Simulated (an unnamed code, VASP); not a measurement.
# GaN: VASP beside the unnamed code

```
CELL_PARAMETERS angstrom
3.15328 0.00000 0.00000
-1.57664 2.73082 0.00000
0.00000 0.00000 5.12259
ATOMIC_POSITIONS crystal
Ga 0.33333 0.66667 0.00000
Ga 0.66667 0.33333 0.50000
N 0.33333 0.66667 0.37500
N 0.66667 0.33333 0.87500
```

Alike in both runs: task single point; functional PBE; k mesh 6 × 6 × 4; no spin polarisation.

```csv
,VASP,unnamed code
version,VASP 6.6.1,unnamed code
potentials or method,"VASP PAW PBE potentials, release 64 (Ga_d, N), cutoff 600 eV","plane waves, PAW"
occupations,"gaussian, width 0.01 eV",fixed
valence electrons in the cell,36,36
```

The unnamed code gave:

| Property | Result |
| --- | --- |
| pressure (GPa) | 12.7 |
| traceless stress, the component that is largest in VASP (GPa) | 1.55 |

Question: Estimate VASP's values.

Answer: Pressure (GPa): 12.6; traceless stress, the component that is largest in VASP (GPa): 1.56.

Cost of the runs:

|  | VASP | unnamed code |
| --- | --- | --- |
| wall time | not given | 1.6 s |
| run on | 1 core | 1 thread |
| processor | Intel Xeon 8259CL | Arm Neoverse V2 |
| launch command | `mpirun -np 1 vasp_std > vasp.out` | not recorded |

Each time is that of a single run on a shared host, so it is rough. A time includes anything else that the run computed. The unnamed code was a development build.
